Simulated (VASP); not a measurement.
Write the native input for VASP 6.6.1 that does the following.

* Task: single point
* Functional: PBE
* Potentials or basis: VASP PAW PBE potentials, release 64 (Ga_d, P)
* Cutoff: 500 eV
* k mesh: 8 × 8 × 8
* Occupations: fermi-dirac, width 0.02 eV
* Spin: no spin polarisation
* Dipole correction: no
* Further INCAR settings: ALGO = Normal; EDIFF = 1e-06; NBANDS = 16

The structure of GaP lies in POSCAR:

```
GaP
1.0
    0.0526952480      2.7235865497      2.7235865497
    2.7235865497      0.0526952480      2.7235865497
    2.7235865497      2.7235865497      0.0526952480
Ga P
1 1
Direct
    0.0013733777      0.0013733777      0.0013733777
    0.2486266223      0.2486266223      0.2486266223
```

This cell differs from its parent crystal: epitaxial 111 strain -2.0%.

These files were run (other wordings do the same):

INCAR

```
PREC = Accurate
ENCUT = 500
EDIFF = 1E-6
ISMEAR = -1
SIGMA = 0.02
LREAL = F
LASPH = T
NELM = 120
ALGO = Normal
ISIF = 2
LWAVE = F
LCHARG = F
GGA = PE
NBANDS = 16
GGA_COMPAT = F
```

KPOINTS

```
regular mesh
0
Gamma
  8 8 8
```

Potentials or basis: VASP PAW PBE potentials, release 64 (Ga_d, P).

The run is started by

```bash
$ cat potpaw_PBE.64/Ga_d/POTCAR potpaw_PBE.64/P/POTCAR > POTCAR
$ mpirun -np 1 vasp_std > vasp.out
```

It gave:

```
Pressure               : 5.4 GPa
Largest force          : 0.014 eV/Å
Band gap on the k mesh : 1.41 eV, indirect (least direct gap 1.94 eV)
```

Caveat: the cell differs from its parent crystal (epitaxial 111 strain -2.0%).

Wall time 34 s on 1 thread of AMD EPYC 9R45 (Zen 5), with other jobs on the host, peak memory 0.14 GiB.
